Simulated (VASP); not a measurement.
Here is a VASP 6.6.1 calculation.

Contents of POSCAR:

```
CdS
1.0
    0.0000000000      2.9392750189      2.9539713940
    2.9392750189      0.0000000000      2.9539713940
    2.9392750189      2.9392750189      0.0000000000
Cd S
1 1
Direct
    0.0000000000      0.0000000000      0.0000000000
    0.7500000000      0.7500000000      0.7500000000
```

File INCAR.step1:

```
SYSTEM = CdS
PREC     = Accurate       ! precision mode
ENCUT    = 550            ! plane-wave cutoff, eV
ISMEAR   = 0              ! smearing method
SIGMA    = 0.01           ! smearing width, eV
LREAL    = .FALSE.        ! projectors in reciprocal space
LASPH    = .TRUE.         ! aspherical terms in the spheres
NELM     = 120            ! most SCF steps
NBANDS   = 16             ! bands
GGA      = PE             ! functional
ALGO     = Normal         ! electronic algorithm
EDIFF    = 1E-5           ! SCF threshold, eV
LWAVE    = .TRUE.         ! write WAVECAR
LCHARG   = .FALSE.        ! write CHGCAR
GGA_COMPAT= .FALSE.
```

INCAR.step2

```
SYSTEM = CdS
PREC     = Accurate       ! precision mode
ENCUT    = 550            ! plane-wave cutoff, eV
EDIFF    = 1E-6           ! SCF threshold, eV
ISMEAR   = 0              ! smearing method
SIGMA    = 0.01           ! smearing width, eV
LREAL    = .FALSE.        ! projectors in reciprocal space
LASPH    = .TRUE.         ! aspherical terms in the spheres
NELM     = 120            ! most SCF steps
ALGO     = Normal         ! electronic algorithm
ISIF     = 2              ! what is computed and relaxed
LWAVE    = .FALSE.        ! write WAVECAR
LCHARG   = .FALSE.        ! write CHGCAR
METAGGA  = R2SCAN         ! meta-GGA
LMIXTAU  = .TRUE.       
NBANDS   = 16             ! bands
ISTART   = 1            
GGA_COMPAT= .FALSE.
```

KPOINTS

```
regular mesh
0
G
  8 8 8
  0 0 0
```

Potentials or basis: VASP PAW PBE potentials, release 64 (Cd, S).

Run with:

```sh
$ cat potpaw_PBE.64/Cd/POTCAR potpaw_PBE.64/S/POTCAR > POTCAR
$ cp INCAR.step1 INCAR
$ mpirun -np 1 vasp_std > vasp.out
$ cp INCAR.step2 INCAR
$ mpirun -np 1 vasp_std > vasp.out
```

Q: Estimate the pressure.

A: 0.0 GPa.

Q: Predict the band gap on the k mesh.

A: 1.52 eV.

Stress tensor (GPa, compression positive):
```
-0.01  0.00  0.00
 0.00 -0.01  0.00
 0.00  0.00 -0.10
```

Caveat: the cell differs from its parent crystal (z stretched by +0.5 %, x and y held); the PAW data sets were made with another functional, which shifts forces and pressure a little.

Run time: the r2SCAN single point behind this (2 atoms in its input) took 95 s of wall time on one MPI rank of Intel Xeon 8481C. The host was shared with other jobs.
